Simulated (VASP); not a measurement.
# Yb (Pm-3m) in VASP: notebook, part 2 of 2

VASP 6.6.1.

### 4 Electric field gradients, PBE (39.65 Å³/atom)

This run uses another cell than the first one, of 39.65 Å³/atom.

File INCAR:

```
SYSTEM = Yb
ALGO = Normal
EDIFF = 1E-8
ENCUT = 520
GGA = PE
ISIF = 2
ISMEAR = -1
LASPH = .TRUE.
LCHARG = .FALSE.
LEFG = .TRUE.
LREAL = .FALSE.
LWAVE = .FALSE.
NBANDS = 18
NELM = 80
PREC = Accurate
SIGMA = 0.05
```

File KPOINTS:

```
k-points
0
G
  10 10 10
  0 0 0
```

File POSCAR:

```
Yb
1.0
    3.4099918681      0.0000000000      0.0000000000
    0.0000000000      3.4099918681      0.0000000000
    0.0000000000      0.0000000000      3.4099918681
Yb
1
Direct
    0.0000000000      0.0000000000      0.0000000000
```

Potentials or basis: VASP PAW PBE potentials, release 64 (Yb).

Run with:

```console
> cat potpaw_PBE.64/Yb/POTCAR > POTCAR
> mpirun -np 1 vasp_std > vasp.out
```

OUTCAR:

```text
SYSTEM = Yb
   EDIFF = 1E-8
   ENCUT = 520
   GGA = PE
   ISIF = 2
   ISMEAR = -1
   LASPH = .TRUE.
   LREAL = .FALSE.
   NELM = 80
   PREC = Accurate

 ion  position               nearest neighbor table
   1  0.000  0.000  0.000-

  LATTYP: Found a simple cubic cell.
 ALAT       =     3.4099918681

  Lattice vectors:

 A1 = (   3.4099918681,   0.0000000000,   0.0000000000)
 A2 = (   0.0000000000,   3.4099918681,   0.0000000000)
 A3 = (   0.0000000000,   0.0000000000,   3.4099918681)

[... 708 lines left out ...]
    total drift:                               -0.000000     -0.000000     -0.000000

  FREE ENERGIE OF THE ION-ELECTRON SYSTEM (eV)
  ---------------------------------------------------
  free  energy   TOTEN  =        -3.0595289751 eV

  energy  without entropy=       -3.0408454636  energy(sigma->0) =       -3.05018722

 Electric field gradients (V/A^2)
---------------------------------------------------------------------
 ion       V_xx      V_yy      V_zz      V_xy      V_xz      V_yz
---------------------------------------------------------------------
   1      -0.000     0.000     0.000    -0.000    -0.000     0.000
---------------------------------------------------------------------

 Electric field gradients after diagonalization (V/A^2)
 (convention: |V_zz| > |V_xx| > |V_yy|)
----------------------------------------------------------------------
 ion       V_xx      V_yy      V_zz     asymmetry (V_yy - V_xx)/ V_zz
----------------------------------------------------------------------
   1       0.000    -0.000     0.000      -0.178
----------------------------------------------------------------------

           NMR quadrupolar parameters

 Cq : quadrupolar parameter    Cq=e*Q*V_zz/h
 eta: asymmetry parameters     (V_yy - V_xx)/ V_zz
 Q  : nuclear electric quadrupole moment in mb (millibarn)
----------------------------------------------------------------------
 ion       Cq(MHz)       eta       Q (mb)
----------------------------------------------------------------------
   1       0.000      -0.178       1.000
----------------------------------------------------------------------
```

stdout:

```text
POSCAR found type information on POSCAR Yb
 POSCAR found :  1 types and       1 ions
 scaLAPACK will be used
 LDA part: xc-table for (Slater+PW92), standard interpolation
 POSCAR, INCAR and KPOINTS ok, starting setup
 FFT: planning ... GRIDC
 FFT: planning ... GRID_SOFT
 FFT: planning ... GRID
 WAVECAR not read
 entering main loop
ion   1
```

It took 6 min on 1 thread of Intel Xeon 8259CL, shared host; peak memory 0.19 GiB.

What came out:

| Quantity | Value |
| --- | --- |
| Free energy | -3.0595 eV |
| Pressure | -0.3 GPa |
| Band gap on the k mesh | zero (bands 12 and 13 overlap by 0.73 eV) |
| Largest electric field gradient by atom | zero within the noise of the run |

Caveat: spin-orbit coupling is left out, which moves the levels of the heavy elements. Spin polarisation is off, so any magnetic state and its effect on volume and gap are missing.

### 5 Electric field gradients, PBE (41.21 Å³/atom)

This run uses another cell than the first one, of 41.21 Å³/atom.

File INCAR:

```
SYSTEM = Yb
PREC = Accurate
ENCUT = 520
EDIFF = 1E-8
ISMEAR = -1
SIGMA = 0.05
LREAL = .False.
LASPH = .True.
NELM = 60
ALGO = Normal
ISIF = 2
LWAVE = .False.
LCHARG = .False.
GGA = PE
LEFG = .True.
NBANDS = 18
```

File KPOINTS:

```
regular mesh
0
Gamma
  10 10 10
  0 0 0
```

File POSCAR:

```
Yb
1.0
    3.4539966166      0.0000000000      0.0000000000
    0.0000000000      3.4539966166      0.0000000000
    0.0000000000      0.0000000000      3.4539966166
Yb
1
Direct
    0.0000000000      0.0000000000      0.0000000000
```

Potentials or basis: VASP PAW PBE potentials, release 64 (Yb).

Run with:

```console
> cat potpaw_PBE.64/Yb/POTCAR > POTCAR
> mpirun -np 1 vasp_std > vasp.out
```

OUTCAR:

```text
SYSTEM = Yb
   PREC = Accurate
   ENCUT = 520
   EDIFF = 1E-8
   ISMEAR = -1
   LREAL = .False.
   LASPH = .True.
   NELM = 60
   ISIF = 2
   GGA = PE

 ion  position               nearest neighbor table
   1  0.000  0.000  0.000-

  LATTYP: Found a simple cubic cell.
 ALAT       =     3.4539966166

  Lattice vectors:

 A1 = (   3.4539966166,   0.0000000000,   0.0000000000)
 A2 = (   0.0000000000,   3.4539966166,   0.0000000000)
 A3 = (   0.0000000000,   0.0000000000,   3.4539966166)

[... 708 lines left out ...]
    total drift:                               -0.000000     -0.000000     -0.000000

  FREE ENERGIE OF THE ION-ELECTRON SYSTEM (eV)
  ---------------------------------------------------
  free  energy   TOTEN  =        -3.0543221275 eV

  energy  without entropy=       -3.0356941048  energy(sigma->0) =       -3.04500812

 Electric field gradients (V/A^2)
---------------------------------------------------------------------
 ion       V_xx      V_yy      V_zz      V_xy      V_xz      V_yz
---------------------------------------------------------------------
   1      -0.000    -0.000    -0.000    -0.000     0.000    -0.000
---------------------------------------------------------------------

 Electric field gradients after diagonalization (V/A^2)
 (convention: |V_zz| > |V_xx| > |V_yy|)
----------------------------------------------------------------------
 ion       V_xx      V_yy      V_zz     asymmetry (V_yy - V_xx)/ V_zz
----------------------------------------------------------------------
   1      -0.000    -0.000    -0.000      -0.319
----------------------------------------------------------------------

           NMR quadrupolar parameters

 Cq : quadrupolar parameter    Cq=e*Q*V_zz/h
 eta: asymmetry parameters     (V_yy - V_xx)/ V_zz
 Q  : nuclear electric quadrupole moment in mb (millibarn)
----------------------------------------------------------------------
 ion       Cq(MHz)       eta       Q (mb)
----------------------------------------------------------------------
   1      -0.000      -0.319       1.000
----------------------------------------------------------------------
```

stdout:

```text
POSCAR found type information on POSCAR Yb
 POSCAR found :  1 types and       1 ions
 scaLAPACK will be used
 LDA part: xc-table for (Slater+PW92), standard interpolation
 POSCAR, INCAR and KPOINTS ok, starting setup
 FFT: planning ... GRIDC
 FFT: planning ... GRID_SOFT
 FFT: planning ... GRID
 WAVECAR not read
 entering main loop
ion   1
```

Run time: 5.5 min. Hardware: 1 thread of Intel Xeon 8259CL, shared host; peak memory 0.2 GiB.

What came out:

* Free energy: -3.0543 eV
* Pressure: -0.8 GPa
* Band gap on the k mesh: zero (bands 12 and 13 overlap by 0.79 eV)
* Largest electric field gradient by atom: zero within the noise of the run

Caveat: spin-orbit coupling is left out, which moves the levels of the heavy elements.

### 6 Overview

```tsv
cell	gap on the mesh (eV)	pressure (GPa)
a = 3.365 Å, 1 atom	none	-0.1
a = 3.388 Å, 1 atom	none	-0.4
a = 3.410 Å, 1 atom	none	-0.3
a = 3.454 Å, 1 atom	none	-0.8
```

Alike in all rows: task electric field gradients; level PBE; potentials or basis VASP PAW PBE potentials, release 64 (Yb); no spin polarisation; k mesh 10 × 10 × 10; cutoff (eV) 520; smearing fermi-dirac 0.05 eV.

Caveats: spin-orbit coupling is left out, which moves the levels of the heavy elements.

Total energies depend on the potentials used, so only differences within one code and one set of settings carry meaning.
